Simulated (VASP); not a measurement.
# RaF2 (Fm-3m) in VASP: notebook, part 2 of 2

VASP 6.6.1. Earlier steps stand in the parts before.

## Step 3: Electric field gradients, PBE

File INCAR:

```
SYSTEM = RaF2
  PREC = Accurate
  ENCUT = 520
  EDIFF = 1E-8
  ISMEAR = -1
  SIGMA = 0.03
  LREAL = .False.
  LASPH = .True.
  NELM = 100
  ALGO = Normal
  ISIF = 2
  LWAVE = .False.
  LCHARG = .False.
  GGA = PE
  LEFG = .True.
  NBANDS = 19
```

File KPOINTS:

```
regular mesh
0
Gamma
  8 8 8
  0 0 0
```

File POSCAR:

```
RaF2
1.0
    0.0000000000      3.1840000000      3.1840000000
    3.1840000000      0.0000000000      3.1840000000
    3.1840000000      3.1840000000      0.0000000000
Ra F
1 2
Direct
    0.0000000000      0.0000000000      0.0000000000
    0.2500000000      0.2500000000      0.2500000000
    0.7500000000      0.7500000000      0.7500000000
```

Potentials or basis: VASP PAW PBE potentials, release 64 (Ra_sv, F).

Run with:

```console
cat potpaw_PBE.64/Ra_sv/POTCAR potpaw_PBE.64/F/POTCAR > POTCAR
mpirun -np 1 vasp_std > vasp.out
```

OUTCAR:

```text
SYSTEM = RaF2
   PREC = Accurate
   ENCUT = 520
   EDIFF = 1E-8
   ISMEAR = -1
   LREAL = .False.
   LASPH = .True.
   NELM = 100
   ISIF = 2
   GGA = PE

 ion  position               nearest neighbor table
   1  0.000  0.000  0.000-   3 2.76   3 2.76   3 2.76   2 2.76   2 2.76   2 2.76   3 2.76   2 2.76

   2  0.250  0.250  0.250-   1 2.76   1 2.76   1 2.76   1 2.76
   3  0.750  0.750  0.750-   1 2.76   1 2.76   1 2.76   1 2.76

  LATTYP: Found a face centered cubic cell.
 ALAT       =     6.3680000000

  Lattice vectors:

 A1 = (   0.0000000000,   3.1840000000,   3.1840000000)
 A2 = (   3.1840000000,   0.0000000000,   3.1840000000)
 A3 = (   3.1840000000,   3.1840000000,   0.0000000000)

Analysis of symmetry for initial positions (statically):
=====================================================================
 Subroutine PRICEL returns:
 Original cell was already a primitive cell.

 Routine SETGRP: Setting up the symmetry group for a
 face centered cubic supercell.

 Subroutine GETGRP returns: Found 48 space group operations
 (whereof 48 operations were pure point group operations)
 out of a pool of 48 trial point group operations.

The static configuration has the point symmetry O_h .

Analysis of symmetry for dynamics (positions and initial velocities):
=====================================================================
 Subroutine PRICEL returns:
 Original cell was already a primitive cell.

 Routine SETGRP: Setting up the symmetry group for a
 face centered cubic supercell.

 Subroutine GETGRP returns: Found 48 space group operations
 (whereof 48 operations were pure point group operations)
[... 160 lines left out ...]
  band No.  band energies     occupation
      1     -25.7886      2.00000
      2     -20.0448      2.00000
      3     -19.9853      2.00000
      4      -7.3452      2.00000
      5      -7.3452      2.00000
      6      -7.3452      2.00000
[... 505 lines left out ...]
      6      -7.5680      2.00000
[... 11 lines left out ...]
     18      11.4528      0.00000
     19      12.1947      0.00000

 [... further k-points ...]
[... 5 lines left out ...]
  --------------------------------------------------------------------------------------
  -------------------------------------------------------------------------------------
  Total        0.7203141      0.7203141      0.7203141      0.0000000      0.0000000      0.0000000
  in kB       17.8765340     17.8765340     17.8765340      0.0000000      0.0000000      0.0000000
  external PRESSURE =      17.8765340 kB  Pullay stress =       0.0000000 kB

 VOLUME and BASIS-vectors are now :
 -----------------------------------------------------------------------------
  energy-cutoff  :      520.00
  volume of cell :       64.56
      direct lattice vectors                 reciprocal lattice vectors
     0.000000000  3.184000000  3.184000000    -0.157035176  0.157035176  0.157035176
     3.184000000  0.000000000  3.184000000     0.157035176 -0.157035176  0.157035176
     3.184000000  3.184000000  0.000000000     0.157035176  0.157035176 -0.157035176

 POSITION                                       TOTAL-FORCE (eV/Angst)
 -----------------------------------------------------------------------------------
      0.00000      0.00000      0.00000        -0.000000     -0.000000     -0.000000
      1.59200      1.59200      1.59200        -0.000000     -0.000000      0.000000
      4.77600      4.77600      4.77600         0.000000      0.000000     -0.000000
 -----------------------------------------------------------------------------------
    total drift:                                0.000000      0.000000      0.000000

  FREE ENERGIE OF THE ION-ELECTRON SYSTEM (eV)
  ---------------------------------------------------
  free  energy   TOTEN  =       -16.3234445805 eV

  energy  without entropy=      -16.3234445805  energy(sigma->0) =      -16.32344458

 Electric field gradients (V/A^2)
---------------------------------------------------------------------
 ion       V_xx      V_yy      V_zz      V_xy      V_xz      V_yz
---------------------------------------------------------------------
   1       0.000    -0.000    -0.000    -0.000    -0.000    -0.000
   2       0.000     0.000     0.000    -0.005    -0.005    -0.005
   3       0.000     0.000     0.000    -0.005    -0.005    -0.005
---------------------------------------------------------------------

 Electric field gradients after diagonalization (V/A^2)
 (convention: |V_zz| > |V_xx| > |V_yy|)
----------------------------------------------------------------------
 ion       V_xx      V_yy      V_zz     asymmetry (V_yy - V_xx)/ V_zz
----------------------------------------------------------------------
   1       0.000     0.000    -0.000       0.000
   2       0.005     0.005    -0.011       0.000
   3       0.005     0.005    -0.011       0.000
----------------------------------------------------------------------

           NMR quadrupolar parameters

 Cq : quadrupolar parameter    Cq=e*Q*V_zz/h
 eta: asymmetry parameters     (V_yy - V_xx)/ V_zz
 Q  : nuclear electric quadrupole moment in mb (millibarn)
----------------------------------------------------------------------
 ion       Cq(MHz)       eta       Q (mb)
----------------------------------------------------------------------
   1      -0.000       0.000       1.000
   2      -0.000       0.000       1.000
   3      -0.000       0.000       1.000
----------------------------------------------------------------------
```

OSZICAR:

```text
N       E                     dE             d eps       ncg     rms          rms(c)
DAV:   1     0.224357887509E+03    0.22436E+03   -0.11529E+04  1102   0.116E+03
DAV:   2    -0.217535786129E+01   -0.22653E+03   -0.21897E+03  1471   0.286E+02
DAV:   3    -0.178515739138E+02   -0.15676E+02   -0.15639E+02  1408   0.917E+01
[... 12 lines left out ...]
DAV:  16    -0.163234450614E+02    0.92310E-06   -0.22552E-06  1330   0.111E-02    0.535E-02
DAV:  17    -0.163234449512E+02    0.11013E-06   -0.22603E-07  1323   0.301E-03    0.323E-02
DAV:  18    -0.163234445747E+02    0.37656E-06   -0.11298E-06  1570   0.706E-03    0.680E-03
DAV:  19    -0.163234445784E+02   -0.37046E-08   -0.14451E-07  1484   0.253E-03    0.269E-03
DAV:  20    -0.163234445805E+02   -0.21180E-08   -0.58833E-09  1031   0.570E-04
   1 F= -.16323445E+02 E0= -.16323445E+02  d E =-.120239E-11
```

stdout:

```text
POSCAR found type information on POSCAR RaF
 POSCAR found :  2 types and       3 ions
 scaLAPACK will be used
 LDA part: xc-table for (Slater+PW92), standard interpolation
 POSCAR, INCAR and KPOINTS ok, starting setup
 FFT: planning ... GRIDC
 FFT: planning ... GRID_SOFT
 FFT: planning ... GRID
 WAVECAR not read
 entering main loop
ion   1

ion   2

ion   3
```

Wall time 31 s (1 thread of Intel Xeon Platinum 8488C (Sapphire Rapids), shared host); peak memory 0.24 GiB.

What came out:

- Free energy: -16.3234 eV
- Pressure: 1.8 GPa
- Band gap on the k mesh: 6.05 eV (least direct gap 6.22 eV)
- Largest electric field gradient by atom: under 0.05 V/Å² on every atom

Caveat: spin-orbit coupling is left out, which moves the levels of the heavy elements. Expect the measured gap to be larger: semilocal functionals such as PBE lack the derivative discontinuity.
